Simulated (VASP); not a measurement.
Here is a VASP 6.6.1 calculation.

File INCAR:

```
SYSTEM = Si2MoN4
PREC = Accurate
ENCUT = 520
EDIFF = 1E-6
ISMEAR = 0
SIGMA = 0.04
LREAL = .FALSE.
LASPH = .TRUE.
NELM = 120
ALGO = Normal
ISIF = 2
LWAVE = .FALSE.
LCHARG = .FALSE.
LDIPOL = .TRUE.
IDIPOL = 3
DIPOL = 0.5 0.5 0.629
GGA = PE
IVDW = 12
NBANDS = 30
GGA_COMPAT = .FALSE.
NELMDL = -8
```

KPOINTS

```
Automatic mesh
0
G
  15 15 1
  0 0 0
```

Contents of POSCAR:

```
Si2MoN4
1.0
    2.8939869419      0.0000000000      0.0000000000
   -1.4469934709      2.5062662099      0.0000000000
    0.0000000000      0.0000000000     28.4360328557
N Si Mo
4 2 1
Direct
    0.6666666667      0.3333333333      0.5063660824
    1.0000000000      0.0000000000      0.5850269006
    1.0000000000      0.0000000000      0.6724294342
    0.6666666667      0.3333333333      0.7515837409
    1.0000000000      0.0000000000      0.5238306524
    1.0000000000      0.0000000000      0.7336203298
    0.3333333333      0.6666666667      0.6287109422
```

Potentials or basis: VASP PAW PBE potentials, release 64 (N, Si, Mo_sv).

The run is started by

```bash
$ cat potpaw_PBE.64/N/POTCAR potpaw_PBE.64/Si/POTCAR potpaw_PBE.64/Mo_sv/POTCAR > POTCAR
$ mpirun -np 1 vasp_std > vasp.out
```

(1) Predict the dispersion energy per atom.

(2) Predict the band gap on the k mesh.

(3) What does it give for the largest force?

Results:

(1) -0.265 eV.

(2) 1.78 eV (least direct gap 2.10 eV).

(3) 0.213 eV/Å.

The PBE+D3(BJ) single point behind this (7 atoms in its input) took 4.9 min on one MPI rank of Intel Xeon 8481C. The host was shared with other jobs.
